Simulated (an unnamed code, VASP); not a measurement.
## Two plane-wave programs on Si2MoN4

```
N Si Mo
1.0
     2.90947    0.00000    0.00000
    -1.45474    2.51968    0.00000
     0.00000    0.00000   37.80000
N Si Mo
4 2 1
Direct
  0.33333 0.66667 0.18514
  0.66667 0.33333 0.24481
  0.66667 0.33333 0.31075
  0.33333 0.66667 0.37042
  0.66667 0.33333 0.19857
  0.66667 0.33333 0.35698
  0.00000 0.00000 0.27778
```

Alike in both runs: functional PBE; k mesh 18 × 18 × 1; occupations gaussian, width 0.03 eV; no spin polarisation.

The unnamed code relaxed the structure, and its values are those at the end. VASP's run is a single point on that final structure, the one shown.

|  | VASP | unnamed code |
| --- | --- | --- |
| version | VASP 6.6.1 | unnamed code |
| potentials or method | VASP PAW PBE potentials, release 64 (N, Si, Mo_sv) | scalar-relativistic, plane waves, PAW |
| plane-wave cutoff (eV) | 520 | 420 |
| valence electrons in the cell | 42 | 42 |

```csv
,VASP,unnamed code,unnamed code less VASP
gap on the k mesh at the Fermi level (eV),1.73,1.73,-0.003
least direct gap on the mesh (eV),2.05,2.05,-0.001
rms of the force components (eV/Å),0.012,0.000,-0.0125
```

The unnamed code's warnings: slab cell height set, structure snapped to symmetry, xc potential rough in thin density.

Time and hardware:

|  | unnamed code | VASP |
| --- | --- | --- |
| wall time | 127 s | not given |
| run on | 4 threads | 1 core |
| processor | Intel Xeon at 2.5 GHz (Skylake/Cascade Lake) | virtual AMD Turin |
| launch command | `dft run input.yaml --threads 4 --pin off --max-ram 11264MiB --backend cpu --events-out ev --progress --plain --runs-dir out` | `mpirun -np 1 vasp_std > vasp.out` |

Each run was timed once on a shared host, so it is rough. The unnamed code's time covers its whole relaxation, of 6 steps. The unnamed code was a development build. These times show the scale of the cost.
